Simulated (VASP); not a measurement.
# Ti3SiPd2 (P-3m1) in VASP: single point with PBE

Aim: the single point of Ti3SiPd2 with PBE.

Everything below comes from runs of VASP 6.6.1. Logs are shortened: lines on timing, memory, paths and dates and some standing lists are left out, and cuts for length are marked.

## 1. The cell of the first run

It takes space group P-3m1 (No. 164, trigonal). Conventional cell: a = 4.459 Å, b = 4.459 Å, c = 5.478 Å, α = 90.00°, β = 90.00°, γ = 120.00°. Within 3.6 Å of Ti (site symmetry 3m) lie 5 Pd at 2.72 to 2.76 Å and 3 Si at 2.73 Å and 6 Ti at 3.14 to 3.16 Å. Within 3.6 Å of Ti (site symmetry -3m) lie 6 Pd at 2.73 Å and 2 Si at 2.74 Å and 6 Ti at 3.16 Å. Within 3.6 Å of Si (site symmetry -3m) lie 8 Ti at 2.73 to 2.74 Å and 6 Pd at 3.15 Å. Within 3.6 Å of Pd (site symmetry 3m) lie 8 Ti at 2.72 to 2.76 Å and 3 Si at 3.15 Å and 3 Pd at 3.16 Å.

## 2. Single point, PBE (atoms taken out)

INCAR

```
SYSTEM = Ti3SiPd2
ALGO = Normal
EDIFF = 1E-6
ENCUT = 500
GGA = PE
GGA_COMPAT = .FALSE.
ISIF = 2
ISMEAR = 0
LASPH = .TRUE.
LCHARG = .TRUE.
LELF = .TRUE.
LREAL = .FALSE.
LVHAR = .TRUE.
LWAVE = .FALSE.
NBANDS = 39
NELM = 120
PREC = Accurate
SIGMA = 0.2
```

KPOINTS

```
k-points
0
G
  4 4 3
  0 0 0
```

POSCAR

```
Ti3SiPd2
1.0
    4.4587281889      0.0000000000      0.0000000000
   -2.2293640944      3.8613718801      0.0000000000
    0.0000000000      0.0000000000      5.4781681940
Ti Si Pd
3 1 2
Direct
    0.6666666667      0.3333333333      0.1640356477
    0.3333333333      0.6666666667      0.8359643523
    0.0000000000      0.0000000000      0.5000000000
    0.0000000000      0.0000000000      0.0000000000
    0.3333333333      0.6666666667      0.3327461436
    0.6666666667      0.3333333333      0.6672538564
```

Potentials or basis: VASP PAW PBE potentials, release 64 (Ti_sv, Si, Pd).

The run is started by

```bash
> cat potpaw_PBE.64/Ti_sv/POTCAR potpaw_PBE.64/Si/POTCAR potpaw_PBE.64/Pd/POTCAR > POTCAR
> mpirun -np 1 vasp_std > vasp.out
```

OUTCAR:

```text
SYSTEM = Ti3SiPd2
   EDIFF = 1E-6
   ENCUT = 500
   GGA = PE
   ISIF = 2
   ISMEAR = 0
   LASPH = .TRUE.
   LREAL = .FALSE.
   NELM = 120
   PREC = Accurate

 ion  position               nearest neighbor table
   1  0.667  0.333  0.164-   6 2.72   4 2.73   4 2.73   4 2.73   5 2.74   5 2.74   5 2.74   6 2.76

   2  0.333  0.667  0.836-   5 2.72   4 2.73   4 2.73   4 2.73   6 2.74   6 2.74   6 2.74   5 2.76

   3  0.000  0.000  0.500-   5 2.73   6 2.73   5 2.73   6 2.73   6 2.73   5 2.73   4 2.74   4 2.74

   4  0.000  0.000  0.000-   1 2.73   2 2.73   2 2.73   1 2.73   1 2.73   2 2.73   3 2.74   3 2.74
                             6 3.15   5 3.15   6 3.15   5 3.15   6 3.15   5 3.15
   5  0.333  0.667  0.333-   2 2.72   3 2.73   3 2.73   3 2.73   1 2.74   1 2.74   1 2.74   2 2.76
                             4 3.15   4 3.15   4 3.15   6 3.16   6 3.16   6 3.16
   6  0.667  0.333  0.667-   1 2.72   3 2.73   3 2.73   3 2.73   2 2.74   2 2.74   2 2.74   1 2.76
                             4 3.15   4 3.15   4 3.15   5 3.16   5 3.16   5 3.16

  LATTYP: Found a hexagonal cell.
 ALAT       =     4.4587281889
 C/A-ratio  =     1.2286391908

  Lattice vectors:

 A1 = (   4.4587281889,   0.0000000000,   0.0000000000)
 A2 = (  -2.2293640944,   3.8613718801,   0.0000000000)
 A3 = (   0.0000000000,   0.0000000000,   5.4781681940)

Analysis of symmetry for initial positions (statically):
=====================================================================
 Subroutine PRICEL returns:
 Original cell was already a primitive cell.

 Routine SETGRP: Setting up the symmetry group for a
 hexagonal supercell.

 Subroutine GETGRP returns: Found 12 space group operations
 (whereof 12 operations were pure point group operations)
 out of a pool of 24 trial point group operations.

The static configuration has the point symmetry D_3d.

Analysis of symmetry for dynamics (positions and initial velocities):
=====================================================================
 Subroutine PRICEL returns:
 Original cell was already a primitive cell.

 Routine SETGRP: Setting up the symmetry group for a
 hexagonal supercell.

 Subroutine GETGRP returns: Found 12 space group operations
 (whereof 12 operations were pure point group operations)
 out of a pool of 24 trial point group operations.

The dynamic configuration has the point symmetry D_3d.

 Subroutine INISYM returns: Found 12 space group operations
 (whereof 12 operations are pure point group operations),
 and found     1 'primitive' translations

----------------------------------------------------------------------------------------

                                     Primitive cell

  volume of cell :      94.3166

  direct lattice vectors                    reciprocal lattice vectors
     4.458728189  0.000000000  0.000000000     0.224279202  0.129487658  0.000000000
    -2.229364094  3.861371880  0.000000000     0.000000000  0.258975315  0.000000000
     0.000000000  0.000000000  5.478168194     0.000000000  0.000000000  0.182542771

  length of vectors
     4.458728189  4.458728189  5.478168194     0.258975315  0.258975315  0.182542771

  position of ions in fractional coordinates (direct lattice)
     0.666666667  0.333333333  0.164035648
     0.333333333  0.666666667  0.835964352
     0.000000000  0.000000000  0.500000000
     0.000000000  0.000000000  0.000000000
     0.333333333  0.666666667  0.332746144
     0.666666667  0.333333333  0.667253856

  ion indices of the primitive-cell ions
   primitive index   ion index
                 1           1
                 2           2
                 3           3
                 4           4
                 5           5
                 6           6

----------------------------------------------------------------------------------------

 KPOINTS: k-points

Automatic generation of k-mesh.
 Grid dimensions read from file:
 generate k-points for:    4    4    3

 Generating k-lattice:

  Cartesian coordinates                     Fractional coordinates (reciprocal lattice)
     0.056069800  0.032371914  0.000000000     0.250000000 -0.000000000  0.000000000
     0.000000000  0.064743829  0.000000000     0.000000000  0.250000000  0.000000000
     0.000000000  0.000000000  0.060847590     0.000000000  0.000000000  0.333333333

  Length of vectors
     0.064743829  0.064743829  0.060847590

  Shift w.r.t. Gamma in fractional coordinates (k-lattice)
     0.000000000  0.000000000  0.000000000

 Subroutine IBZKPT returns following result:
 ===========================================

 Found      9 irreducible k-points:

 Following reciprocal coordinates:
            Coordinates               Weight
  0.000000  0.000000  0.000000      1.000000
  0.250000 -0.000000  0.000000      6.000000
  0.500000 -0.000000  0.000000      3.000000
  0.250000  0.250000  0.000000      6.000000
  0.000000  0.000000  0.333333      2.000000
  0.250000 -0.000000  0.333333      6.000000
  0.000000  0.250000  0.333333      6.000000
  0.500000 -0.000000  0.333333      6.000000
  0.250000  0.250000  0.333333     12.000000
   k-points           NKPTS =      9   k-points in BZ     NKDIM =      9   number of bands    NBANDS=     39
   number of dos      NEDOS =    301   number of ions     NIONS =      6
   total plane-waves  NPLWV =  51840
   dimension x,y,z NGX =    36 NGY =   36 NGZ =   40
   dimension x,y,z NGXF=    72 NGYF=   72 NGZF=   80
   ions per type =               3   1   2
   NGX,Y,Z   is equivalent  to a cutoff of  13.42, 13.42, 12.14 a.u.
   NGXF,Y,Z  is equivalent  to a cutoff of  26.85, 26.85, 24.28 a.u.
 SYSTEM =  Ti3SiPd2
   PREC   = accura    normal or accurate (medium, high low for compatibility)
   ISTART =      0    job   : 0-new  1-cont  2-samecut
   ICHARG =      2    charge: 1-file 2-atom 10-const
   ISPIN  =      1    spin polarized calculation?
   LNONCOLLINEAR =      F non collinear calculations
   LSORBIT =      F    spin-orbit coupling
   LASPH  =      T    aspherical Exc in radial PAW
   ENCUT  =  500.0 eV  36.75 Ry    6.06 a.u.   8.13  8.13  9.99*2*pi/ulx,y,z
   NELM   =    120;   NELMIN=  2; NELMDL= -5     # of ELM steps
   EDIFF  = 0.1E-05   stopping-criterion for ELM
   LREAL  =      F    real-space projection
   EDIFFG = 0.1E-04   stopping-criterion for IOM
   NSW    =      0    number of steps for IOM
   IBRION =     -1    ionic relax: 0-MD 1-quasi-New 2-CG
   NFREE  =      0    steps in history (QN), initial steepest desc. (CG)
   ISIF   =      2    stress and relaxation
   ISYM   =      2    0-nonsym 1-usesym 2-fastsym
   POTIM  = 0.5000    time-step for ionic-motion
   TEBEG  =    0.0;   TEEND  =   0.0 temperature during run
   PSTRESS=    0.0 pullay stress
   NELECT =      60.0000    total number of electrons
   NUPDOWN=      -1.0000    fix difference up-down
   EMIN   =  10.00;   EMAX   =-10.00  energy-range for DOS
   EFERMI =   0.00;   METHOD = LEGACY
   ISMEAR =     0;   SIGMA  =   0.20  broadening in eV -4-tet -1-fermi 0-gaus
   EFERMI_NEDOS =   21; number of points for ismear=-14 and -15
   IALGO  =     38    algorithm
   IMIX   =      4    mixing-type and parameters
     AMIX     =   0.40;   BMIX     =  1.00
     AMIX_MAG =   1.60;   BMIX_MAG =  1.00
  volume/ion in A,a.u.               =      15.72       106.08
  Fermi-wavevector in a.u.,A,eV,Ry     =   1.407978  2.660693 26.972223  1.982402
  Thomas-Fermi vector in A             =   2.530183
   LORBIT       =      0    0 simple, 1 ext, 2 COOP (PROOUT), +10 PAW based schemes
   GGA     = PE    functional components
   LHFCALC =     F    Hartree Fock is set to
   AEXX    =    0.0000 exact exchange contribution
   IVDW    =     0    specifies the selected vdW correction
   LEPSILON=     F    determine dielectric tensor
   LRPA    =     F    only Hartree local field effects (RPA)
 non-spin polarized calculation
 Gauss-broadening in eV      SIGMA  =   0.20
  energy-cutoff  :      500.00
  volume of cell :       94.32
 maximum number of plane-waves:      2413
 NGX is ok and might be reduce to    36

 number of electron      60.0000005 magnetization

 Free energy of the ion-electron system (eV)
  ---------------------------------------------------
  ext. energy  EPLUGINS =         0.00000000
  ---------------------------------------------------
  free energy    TOTEN  =       -42.37226132 eV

  energy without entropy =      -42.22183772  energy(sigma->0) =      -42.29704952

 E-fermi :   9.6654     XC(G=0): -12.0702

 val. band max:        9.6189420877   @ k =   0.0000   0.2500   0.3333
 cond. band min:       9.7367046144   @ k =   0.2500  -0.0000   0.3333
 fundamental gap:      0.1177625266
 Fermi energy:         9.6654111805

 k-point     1 :       0.0000    0.0000    0.0000
  band No.  band energies     occupation
      1     -47.6418      2.00000
      2     -47.5542      2.00000
      3     -47.5325      2.00000
      4     -23.9264      2.00000
      5     -23.9264      2.00000
      6     -23.8683      2.00000
[... 31 lines left out ...]
     38      11.8457      0.00000
     39      12.1109      0.00000

 k-point     2 :       0.2500   -0.0000    0.0000
  band No.  band energies     occupation
      1     -47.6402      2.00000
      2     -47.5523      2.00000
      3     -47.5355      2.00000
      4     -23.9439      2.00000
      5     -23.9348      2.00000
      6     -23.8945      2.00000
[... 31 lines left out ...]
     38      11.8426      0.00000
     39      12.0667      0.00000

 k-point     3 :       0.5000   -0.0000    0.0000
  band No.  band energies     occupation
      1     -47.6388      2.00000
      2     -47.5486      2.00000
      3     -47.5402      2.00000
      4     -23.9427      2.00000
      5     -23.9420      2.00000
      6     -23.8957      2.00000
[... 202 lines left out ...]
 k-point     8 :       0.5000   -0.0000    0.3333
  band No.  band energies     occupation
      1     -47.6388      2.00000
      2     -47.5482      2.00000
      3     -47.5402      2.00000
      4     -23.9558      2.00000
      5     -23.9325      2.00000
      6     -23.8952      2.00000
[... 31 lines left out ...]
     38      11.4440      0.00000
     39      11.5232      0.00000

 k-point     9 :       0.2500    0.2500    0.3333
  band No.  band energies     occupation
      1     -47.6388      2.00000
      2     -47.5483      2.00000
      3     -47.5401      2.00000
      4     -23.9516      2.00000
      5     -23.9413      2.00000
      6     -23.9002      2.00000
[... 31 lines left out ...]
     38      11.4819      0.00000
     39      11.6204      0.00000

------------------------ aborting loop because EDIFF is reached ----------------------------------------

  FORCE on cell =-STRESS in cart. coord.  units (eV):
  Direction    XX          YY          ZZ          XY          YZ          ZX
  --------------------------------------------------------------------------------------
  -------------------------------------------------------------------------------------
  Total       -0.3934736     -0.3934736     -0.1763483     -0.0000000      0.0000000     -0.0000000
  in kB       -6.6840273     -6.6840273     -2.9956694     -0.0000000      0.0000000     -0.0000000
  external PRESSURE =      -5.4545747 kB  Pullay stress =       0.0000000 kB

 VOLUME and BASIS-vectors are now :
 -----------------------------------------------------------------------------
  energy-cutoff  :      500.00
  volume of cell :       94.32
      direct lattice vectors                 reciprocal lattice vectors
     4.458728189  0.000000000  0.000000000     0.224279202  0.129487658  0.000000000
    -2.229364094  3.861371880  0.000000000     0.000000000  0.258975315  0.000000000
     0.000000000  0.000000000  5.478168194     0.000000000  0.000000000  0.182542771

 POSITION                                       TOTAL-FORCE (eV/Angst)
 -----------------------------------------------------------------------------------
      2.22936      1.28712      0.89861         0.000000      0.000000      0.015266
     -0.00000      2.57425      4.57955        -0.000000     -0.000000     -0.015266
      0.00000      0.00000      2.73908         0.000000      0.000000      0.000000
      0.00000      0.00000      0.00000         0.000000      0.000000      0.000000
     -0.00000      2.57425      1.82284         0.000000     -0.000000      0.049024
      2.22936      1.28712      3.65533        -0.000000      0.000000     -0.049024
 -----------------------------------------------------------------------------------
    total drift:                                0.000000      0.000000      0.000000

  FREE ENERGIE OF THE ION-ELECTRON SYSTEM (eV)
  ---------------------------------------------------
  free  energy   TOTEN  =       -42.3722613232 eV

  energy  without entropy=      -42.2218377247  energy(sigma->0) =      -42.29704952
```

It took 55 s on 1 thread of Intel Xeon 8481C, shared host; peak memory 0.23 GiB.

What came out:

| Quantity | Value |
| --- | --- |
| Free energy | -42.3723 eV |
| Pressure | -0.5 GPa |
| Largest force | 0.049 eV/Å |
| Band gap on the k mesh | zero (bands 30 and 31 overlap by 0.59 eV) |

Forces on the atoms (eV/Å):
```
Ti   0.000  0.000  0.015
Ti   0.000  0.000 -0.015
Ti   0.000  0.000  0.000
Si   0.000  0.000  0.000
Pd   0.000  0.000  0.049
Pd   0.000  0.000 -0.049
```

Caveat: the k points lie up to 0.41 Å⁻¹ apart, too coarse for converged energies and pressures of a metal; the cell differs from its parent crystal (atoms taken out).

The gap in the log of VASP goes by the Fermi energy; the results here count the filled bands.